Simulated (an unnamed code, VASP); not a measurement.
**Sr3HfBi: VASP beside the unnamed code**

Contents of INCAR:

```
SYSTEM = Sr3HfBi
PREC = Accurate ; ENCUT = 500
EDIFF = 1E-6 ; ISMEAR = 0
SIGMA = 0.1 ; LREAL = .FALSE.
LASPH = .TRUE. ; NELM = 120
ALGO = Normal ; ISIF = 2
LWAVE = .FALSE. ; LCHARG = .FALSE.
GGA = PE ; NBANDS = 66
GGA_COMPAT = .FALSE.
```

The input KPOINTS:

```
Automatic mesh
0
G
  4 4 2
  0 0 0
```

POSCAR

```
Sr3HfBi
1.0
    6.9917821523      0.0000000000      0.0000000000
    1.2789981944      7.3624049685      0.0000000000
    2.4736617929      1.8991599628      7.6967887354
Sr Hf Bi
6 2 2
Direct
    0.9449250721      0.9574238430      0.5284069958
    0.9651420345      0.9267132461      0.0193811934
    0.3837065048      0.1699540377      0.6173451639
    0.3894681297      0.2115321648      0.0985732940
    0.8354133262      0.4668556506      0.6744468148
    0.8231187443      0.4481000458      0.1860001163
    0.2964904422      0.6292953200      0.7072984047
    0.2920764750      0.6244455422      0.3311870089
    0.4804503870      0.7403542324      0.9472980614
    0.5892088846      0.8253259174      0.3900629467
```

Input for the unnamed code:

```yaml
crystal:
  lattice:
    - [6.9917821523, 0.0, 0.0]
    - [1.2789981944, 7.3624049685, 0.0]
    - [2.4736617929, 1.8991599628, 7.6967887354]
  atoms:
    - { symbol: Sr, position: [0.9449250721, 0.957423843, 0.5284069958] }
    - { symbol: Sr, position: [0.9651420345, 0.9267132461, 0.0193811934] }
    - { symbol: Sr, position: [0.3837065048, 0.1699540377, 0.6173451639] }
    - { symbol: Sr, position: [0.3894681297, 0.2115321648, 0.098573294] }
    - { symbol: Sr, position: [0.8354133262, 0.4668556506, 0.6744468148] }
    - { symbol: Sr, position: [0.8231187443, 0.4481000458, 0.1860001163] }
    - { symbol: Hf, position: [0.2964904422, 0.62929532, 0.7072984047] }
    - { symbol: Hf, position: [0.292076475, 0.6244455422, 0.3311870089] }
    - { symbol: Bi, position: [0.480450387, 0.7403542324, 0.9472980614] }
    - { symbol: Bi, position: [0.5892088846, 0.8253259174, 0.3900629467] }
basis:
  ecutwfc: 420
kpoints:
  mp_grid: { grid: [4, 4, 2] }
hamiltonian:
  xc: pbe
scf:
  occupations: { method: gaussian, width: 0.1 }
  lower_state_search: "off"
output:
  forces: true
  stress: true
  eigenvalues: true
```

Change from the starting cell: the structure that the rattled cell fell into.

Alike in both runs: task single point; functional PBE; k mesh 4 × 4 × 2; occupations gaussian, width 0.1 eV; no spin polarisation.

```csv
,VASP,unnamed code
version,VASP 6.6.1,unnamed code
potentials or method,"VASP PAW PBE potentials, release 64 (Sr_sv, Hf_pv, Bi_d)","scalar-relativistic, plane waves, PAW"
plane-wave cutoff (eV),500,420
valence electrons in the cell,110,142
```

|  | VASP | unnamed code | unnamed code less VASP |
| --- | --- | --- | --- |
| gap on the k mesh at the Fermi level (eV) | none | none | - |
| pressure (GPa) | -0.1 | -0.1 | +0.03 |
| traceless stress, the component that is largest in VASP (GPa) | -0.08 | -0.06 | +0.023 |
| rms of the force components (eV/Å) | 0.027 | 0.023 | -0.0039 |

Atom by atom the forces differ by 0.010 eV/Å (rms over components). A gap of «none» marks a metal or a gap that the smearing closes. With one functional, cell and mesh, what is left measures potentials, basis and numerics. VASP's potentials hold 110 valence electrons a cell and the unnamed code's 142, so a difference there can come from the potentials and not from the codes.

The k mesh is coarse, so the values compare programs but aren't converged. Neither program's run includes spin-orbit coupling.

Cost of the runs:

- unnamed code: 22 s of wall time on 4 threads of an Intel Xeon at 2.7 GHz, started by `dft run input.yaml --threads 4 --pin off --max-ram 8192MiB --backend cpu --events-out ev --progress --plain --runs-dir out`.

Each time is that of a single run on a shared host, so it is rough. A run may also have computed things that aren't shown. The unnamed code was a development build.
